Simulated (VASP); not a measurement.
# MgO in VASP: single point with PBE

Aim: the single point of MgO with PBE.

Program: VASP 6.6.1. These are calculated values, not measurements. Logs are shortened: lines on timing, memory, paths and dates and some standing lists are left out, and cuts for length are marked.

## Step 1: The cell of the first run

The cell holds a slab with vacuum, 2 atoms: a = 3.307 Å, b = 3.307 Å, c = 28.000 Å, α = 90.00°, β = 90.00°, γ = 120.00°.

## Step 2: Single point, PBE

The input, INCAR:

```
SYSTEM = MgO
PREC = Accurate
ENCUT = 520
EDIFF = 1E-6
ISMEAR = 0
SIGMA = 0.02
LREAL = .FALSE.
LASPH = .TRUE.
NELM = 120
ALGO = Normal
ISIF = 2
LWAVE = .FALSE.
LCHARG = .TRUE.
LDIPOL = .TRUE.
IDIPOL = 3
DIPOL = 0.5 0.5 0.500
GGA = PE
LELF = .TRUE.
LVHAR = .TRUE.
LVACPOTAV = .TRUE.
NBANDS = 11
GGA_COMPAT = .FALSE.
NELMDL = -8
```

The input, KPOINTS:

```
regular mesh
0
G
  9 9 1
  0 0 0
```

The input, POSCAR:

```
MgO
1.0
    3.3070000000      0.0000000000      0.0000000000
   -1.6535000000      2.8639460103      0.0000000000
    0.0000000000      0.0000000000     28.0000000000
Mg O
1 1
Direct
    0.3333333333      0.6666666667      0.5000000000
    0.6666666667      0.3333333333      0.5000000000
```

Potentials or basis: VASP PAW PBE potentials, release 64 (Mg, O).

Run with:

```sh
$ cat potpaw_PBE.64/Mg/POTCAR potpaw_PBE.64/O/POTCAR > POTCAR
$ mpirun -np 1 vasp_std > vasp.out
```

OUTCAR:

```text
SYSTEM = MgO
   PREC = Accurate
   ENCUT = 520
   EDIFF = 1E-6
   ISMEAR = 0
   LREAL = .FALSE.
   LASPH = .TRUE.
   NELM = 120
   ISIF = 2
   GGA = PE
   NELMDL = -8

 ion  position               nearest neighbor table
   1  0.333  0.667  0.500-   2 1.91   2 1.91   2 1.91
   2  0.667  0.333  0.500-   1 1.91   1 1.91   1 1.91

  LATTYP: Found a hexagonal cell.
 ALAT       =     3.3070000000
 C/A-ratio  =     8.4668884185

  Lattice vectors:

 A1 = (   3.3070000000,   0.0000000000,   0.0000000000)
 A2 = (  -1.6535000000,   2.8639460103,   0.0000000000)
 A3 = (   0.0000000000,   0.0000000000,  28.0000000000)

Analysis of symmetry for initial positions (statically):
=====================================================================
 Subroutine PRICEL returns:
 Original cell was already a primitive cell.

 Routine SETGRP: Setting up the symmetry group for a
 hexagonal supercell.

 Subroutine GETGRP returns: Found 12 space group operations
 (whereof 12 operations were pure point group operations)
 out of a pool of 24 trial point group operations.

The static configuration has the point symmetry D_3h.

Analysis of symmetry for dynamics (positions and initial velocities):
=====================================================================
 Subroutine PRICEL returns:
 Original cell was already a primitive cell.

 Routine SETGRP: Setting up the symmetry group for a
 hexagonal supercell.

 Subroutine GETGRP returns: Found 12 space group operations
 (whereof 12 operations were pure point group operations)
 out of a pool of 24 trial point group operations.

The dynamic configuration has the point symmetry D_3h.

 Subroutine INISYM returns: Found 12 space group operations
 (whereof 12 operations are pure point group operations),
 and found     1 'primitive' translations

----------------------------------------------------------------------------------------

                                     Primitive cell

  volume of cell :     265.1899

  direct lattice vectors                    reciprocal lattice vectors
     3.307000000  0.000000000  0.000000000     0.302388872  0.174584297  0.000000000
    -1.653500000  2.863946010  0.000000000     0.000000000  0.349168593  0.000000000
     0.000000000  0.000000000 28.000000000     0.000000000  0.000000000  0.035714286

  length of vectors
     3.307000000  3.307000000 28.000000000     0.349168593  0.349168593  0.035714286

  position of ions in fractional coordinates (direct lattice)
     0.333333333  0.666666667  0.500000000
     0.666666667  0.333333333  0.500000000

  ion indices of the primitive-cell ions
   primitive index   ion index
                 1           1
                 2           2

----------------------------------------------------------------------------------------

 KPOINTS: regular mesh

Automatic generation of k-mesh.
 Grid dimensions read from file:
 generate k-points for:    9    9    1

 Generating k-lattice:

  Cartesian coordinates                     Fractional coordinates (reciprocal lattice)
     0.033598764  0.019398255  0.000000000     0.111111111  0.000000000  0.000000000
     0.000000000  0.038796510  0.000000000     0.000000000  0.111111111  0.000000000
     0.000000000  0.000000000  0.035714286     0.000000000  0.000000000  1.000000000

  Length of vectors
     0.038796510  0.038796510  0.035714286

  Shift w.r.t. Gamma in fractional coordinates (k-lattice)
     0.000000000  0.000000000  0.000000000

 Subroutine IBZKPT returns following result:
 ===========================================

 Found     12 irreducible k-points:

 Following reciprocal coordinates:
            Coordinates               Weight
  0.000000  0.000000  0.000000      1.000000
  0.111111 -0.000000  0.000000      6.000000
  0.222222  0.000000  0.000000      6.000000
  0.333333  0.000000  0.000000      6.000000
  0.444444  0.000000  0.000000      6.000000
  0.111111  0.111111  0.000000      6.000000
  0.222222  0.111111  0.000000     12.000000
  0.333333  0.111111  0.000000     12.000000
  0.444444  0.111111  0.000000      6.000000
  0.222222  0.222222  0.000000      6.000000
  0.333333  0.222222  0.000000     12.000000
  0.333333  0.333333  0.000000      2.000000
   k-points           NKPTS =     12   k-points in BZ     NKDIM =     12   number of bands    NBANDS=     11
   number of dos      NEDOS =    301   number of ions     NIONS =      2
   total plane-waves  NPLWV = 164640
   dimension x,y,z NGX =    28 NGY =   28 NGZ =  210
   dimension x,y,z NGXF=    56 NGYF=   56 NGZF=  420
   ions per type =               1   1
   NGX,Y,Z   is equivalent  to a cutoff of  14.08, 14.08, 12.47 a.u.
   NGXF,Y,Z  is equivalent  to a cutoff of  28.15, 28.15, 24.94 a.u.
 SYSTEM =  MgO
   PREC   = accura    normal or accurate (medium, high low for compatibility)
   ISTART =      0    job   : 0-new  1-cont  2-samecut
   ICHARG =      2    charge: 1-file 2-atom 10-const
   ISPIN  =      1    spin polarized calculation?
   LNONCOLLINEAR =      F non collinear calculations
   LSORBIT =      F    spin-orbit coupling
   LASPH  =      T    aspherical Exc in radial PAW
   ENCUT  =  520.0 eV  38.22 Ry    6.18 a.u.   6.15  6.15 52.06*2*pi/ulx,y,z
   NELM   =    120;   NELMIN=  2; NELMDL= -8     # of ELM steps
   EDIFF  = 0.1E-05   stopping-criterion for ELM
   LREAL  =      F    real-space projection
   EDIFFG = 0.1E-04   stopping-criterion for IOM
   NSW    =      0    number of steps for IOM
   IBRION =     -1    ionic relax: 0-MD 1-quasi-New 2-CG
   NFREE  =      0    steps in history (QN), initial steepest desc. (CG)
   ISIF   =      2    stress and relaxation
   ISYM   =      2    0-nonsym 1-usesym 2-fastsym
   POTIM  = 0.5000    time-step for ionic-motion
   TEBEG  =    0.0;   TEEND  =   0.0 temperature during run
   PSTRESS=    0.0 pullay stress
   NELECT =       8.0000    total number of electrons
   NUPDOWN=      -1.0000    fix difference up-down
   EMIN   =  10.00;   EMAX   =-10.00  energy-range for DOS
   EFERMI =   0.00;   METHOD = LEGACY
   ISMEAR =     0;   SIGMA  =   0.02  broadening in eV -4-tet -1-fermi 0-gaus
   EFERMI_NEDOS =   21; number of points for ismear=-14 and -15
   IALGO  =     38    algorithm
   IMIX   =      4    mixing-type and parameters
     AMIX     =   0.40;   BMIX     =  1.00
     AMIX_MAG =   1.60;   BMIX_MAG =  1.00
  volume/ion in A,a.u.               =     132.59       894.80
  Fermi-wavevector in a.u.,A,eV,Ry     =   0.509627  0.963055  3.533702  0.259720
  Thomas-Fermi vector in A             =   1.522229
   LORBIT       =      0    0 simple, 1 ext, 2 COOP (PROOUT), +10 PAW based schemes
   GGA     = PE    functional components
   LHFCALC =     F    Hartree Fock is set to
   AEXX    =    0.0000 exact exchange contribution
   IVDW    =     0    specifies the selected vdW correction
   LEPSILON=     F    determine dielectric tensor
   LRPA    =     F    only Hartree local field effects (RPA)
 non-spin polarized calculation
 Gauss-broadening in eV      SIGMA  =   0.02
  energy-cutoff  :      520.00
  volume of cell :      265.19
 maximum number of plane-waves:      7166
 NGX is ok and might be reduce to    28
   NGX = 13   NGY = 13   NGZ =105

 dipolmoment           0.000000      0.000000      0.000000 electrons x Angstroem

 number of electron       7.9999997 magnetization

 dipolmoment           0.000000      0.000000     -0.000000 electrons x Angstroem

 Free energy of the ion-electron system (eV)
  ---------------------------------------------------
  ext. energy  EPLUGINS =         0.00000000
  ---------------------------------------------------
  free energy    TOTEN  =       -10.98166092 eV

  energy without entropy =      -10.98166092  energy(sigma->0) =      -10.98166092

 E-fermi :  -4.8281     XC(G=0):  -1.3515

 val. band max:       -4.9465886905   @ k =   0.3333   0.3333   0.0000
 cond. band min:      -1.5917915854   @ k =   0.0000   0.0000   0.0000
 fundamental gap:      3.3547971051
 Fermi energy:        -4.8281054328

 k-point     1 :       0.0000    0.0000    0.0000
  band No.  band energies     occupation
      1     -20.2822      2.00000
      2      -5.8920      2.00000
      3      -5.2824      2.00000
      4      -5.2824      2.00000
      5      -1.5918      0.00000
      6       0.0605      0.00000
      7       0.5725      0.00000
      8       0.9166      0.00000
      9       0.9571      0.00000
     10       1.7965      0.00000
     11       1.8474      0.00000

 k-point     2 :       0.1111   -0.0000    0.0000
  band No.  band energies     occupation
      1     -20.2371      2.00000
      2      -5.8041      2.00000
      3      -5.6043      2.00000
      4      -5.3103      2.00000
      5      -1.2252      0.00000
      6       0.2396      0.00000
      7       0.8028      0.00000
      8       1.1322      0.00000
      9       1.2005      0.00000
     10       1.9984      0.00000
     11       2.0945      0.00000

 k-point     3 :       0.2222    0.0000    0.0000
  band No.  band energies     occupation
      1     -20.1206      2.00000
      2      -6.2631      2.00000
      3      -5.5702      2.00000
      4      -5.3796      2.00000
      5      -0.3463      0.00000
      6       0.7553      0.00000
      7       1.4882      0.00000
      8       1.7793      0.00000
      9       1.9097      0.00000
     10       2.6028      0.00000
     11       2.8114      0.00000
[... 99 lines left out ...]
 k-point    11 :       0.3333    0.2222    0.0000
  band No.  band energies     occupation
      1     -19.8542      2.00000
      2      -6.9306      2.00000
      3      -6.0902      2.00000
      4      -4.9987      2.00000
      5       2.9206      0.00000
      6       2.9490      0.00000
      7       4.3588      0.00000
      8       4.8514      0.00000
      9       4.8748      0.00000
     10       5.1889      0.00000
     11       5.2450      0.00000

 k-point    12 :       0.3333    0.3333    0.0000
  band No.  band energies     occupation
      1     -19.8302      2.00000
      2      -6.6240      2.00000
      3      -6.5419      2.00000
      4      -4.9466      2.00000
      5       3.6610      0.00000
      6       4.0046      0.00000
      7       4.1680      0.00000
      8       4.4746      0.00000
      9       5.4116      0.00000
     10       6.0768      0.00000
     11       6.6296      0.00000

------------------------ aborting loop because EDIFF is reached ----------------------------------------

  FORCE on cell =-STRESS in cart. coord.  units (eV):
  Direction    XX          YY          ZZ          XY          YZ          ZX
  --------------------------------------------------------------------------------------
  -------------------------------------------------------------------------------------
  Total       -0.1596462     -0.1596462     -0.0220184     -0.0000000      0.0000000     -0.0000000
  in kB       -0.9645216     -0.9645216     -0.1330271     -0.0000000      0.0000000     -0.0000000
  external PRESSURE =      -0.6873568 kB  Pullay stress =       0.0000000 kB

 VOLUME and BASIS-vectors are now :
 -----------------------------------------------------------------------------
  energy-cutoff  :      520.00
  volume of cell :      265.19
      direct lattice vectors                 reciprocal lattice vectors
     3.307000000  0.000000000  0.000000000     0.302388872  0.174584297  0.000000000
    -1.653500000  2.863946010  0.000000000     0.000000000  0.349168593  0.000000000
     0.000000000  0.000000000 28.000000000     0.000000000  0.000000000  0.035714286

 POSITION                                       TOTAL-FORCE (eV/Angst)
 -----------------------------------------------------------------------------------
     -0.00000      1.90930     14.00000         0.000000      0.000000      0.000000
      1.65350      0.95465     14.00000         0.000000     -0.000000      0.000000
 -----------------------------------------------------------------------------------
    total drift:                                0.000000     -0.000000      0.000000

  FREE ENERGIE OF THE ION-ELECTRON SYSTEM (eV)
  ---------------------------------------------------
  free  energy   TOTEN  =       -10.9816609240 eV

  energy  without entropy=      -10.9816609240  energy(sigma->0) =      -10.98166092

 vacuum level on the upper side and lower side of the slab         0.587         0.587
```

Wall time 2 min (1 thread of Intel Xeon 8481C, shared host); peak memory 0.4 GiB.

What came out:

| Item | Value |
| --- | --- |
| Free energy | -10.9817 eV |
| Band gap on the k mesh | 3.35 eV (least direct gap 3.69 eV) |

Levels at points of the mesh, in eV from the valence-band top:
| k point | band 1 | band 2 | band 3 | band 4 | band 5 | band 6 | band 7 | band 8 | band 9 |
| --- | --- | --- | --- | --- | --- | --- | --- | --- | --- |
| (0.00, 0.00, 0.00) | -15.34 | -0.95 | -0.34 | -0.34 | 3.35 | 5.01 | 5.52 | 5.86 | 5.90 |
